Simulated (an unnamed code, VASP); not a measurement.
Rb in VASP and in the unnamed code

```xyz
1
Lattice="-2.8060 2.7008 2.7008 2.8060 -2.9112 2.9112 2.8060 2.9112 -2.9112" Properties=species:S:1:pos:R:3 pbc="T T T"
Rb    0.0000    0.0000    0.0000
```

Change from the starting cell: strain -0.0750 x Voigt [0, 0, 0, 1, 0, 0], atoms carried along.

Alike in both runs: task single point; functional PBEsol; k mesh 12 × 12 × 12; occupations gaussian, width 0.15 eV; no spin polarisation.

```csv
,VASP,unnamed code
version,VASP 6.6.1,unnamed code
potentials or method,"VASP PAW PBE potentials, release 64 (Rb_sv)","scalar-relativistic, plane waves, PAW"
plane-wave cutoff (eV),520,420
valence electrons in the cell,9,9
```

```csv
,VASP,unnamed code,unnamed code less VASP
gap on the k mesh at the Fermi level (eV),none,none,-
pressure (GPa),-0.1,-0.1,0.00
"traceless stress, the component that is largest in VASP (GPa)",0.14,0.14,0.000
```

VASP's potentials were made for PBE, not for PBEsol. A gap of «none» marks a metal or a gap that the smearing closes.

Run times:

- unnamed code: 13 s of wall time on 1 thread of an Arm Neoverse V1, started by `dft run input.yaml --threads 1 --pin off --max-ram 2560MiB --backend cpu --events-out ev --progress --plain --runs-dir out`.

Each time is that of a single run on a shared host, so it is rough. A run may also have computed things that aren't shown. The unnamed code was a development build.
